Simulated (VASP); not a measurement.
Write the native input for VASP 6.6.1 that does the following.

```yaml
Task: single point
Functional: PBE
Potentials_or_basis: VASP PAW PBE potentials, release 64 (In_d)
Cutoff: 520 eV
k_mesh: 18 × 18 × 18
Occupations: gaussian, width 0.15 eV
Spin: no spin polarisation
Dipole_correction: no
Further_INCAR_settings: ALGO = Fast; EDIFF = 1e-07; NBANDS = 12
```

The structure of In lies in POSCAR:

```
In
1.0
   -1.7629112478      1.7629112478      2.3363574396
    1.7629112478     -1.7629112478      2.3363574396
    1.6273026902      1.6273026902     -2.3363574396
In
1
Direct
    0.0000000000      0.0000000000      0.0000000000
```

This cell differs from its parent crystal: engineering shear strain xy -0.0800, normal strain along z -0.0233.

One way to write it, as run:

INCAR

```
SYSTEM = In
ALGO     = Fast           ! electronic algorithm
EDIFF    = 1E-7           ! SCF threshold, eV
ENCUT    = 520            ! plane-wave cutoff, eV
GGA      = PE             ! functional
ISIF     = 2              ! what is computed and relaxed
ISMEAR   = 0              ! smearing method
LASPH    = .True.         ! aspherical terms in the spheres
LCHARG   = .False.        ! write CHGCAR
LREAL    = .False.        ! projectors in reciprocal space
LWAVE    = .False.        ! write WAVECAR
NBANDS   = 12             ! bands
NELM     = 100            ! most SCF steps
PREC     = Accurate       ! precision mode
SIGMA    = 0.15           ! smearing width, eV
```

KPOINTS

```
k-points
0
Gamma
  18 18 18
  0 0 0
```

Potentials or basis: VASP PAW PBE potentials, release 64 (In_d).

Command:

```console
$ cat potpaw_PBE.64/In_d/POTCAR > POTCAR
$ mpirun -np 1 vasp_std > vasp.out
```

Results of the run:

```json
{
  "Pressure": "0.9 GPa",
  "Band gap on the k mesh": "zero (an odd number of electrons rules out a gap without spin polarisation)"
}
```

Caveat: the cell differs from its parent crystal (engineering shear strain xy -0.0800, normal strain along z -0.0233); spin-orbit coupling is left out, which moves the levels of the heavy elements.

Wall time 5.2 min on 1 thread of Oxide Virtual Turin-like Processor (shared host), peak memory 0.33 GiB.
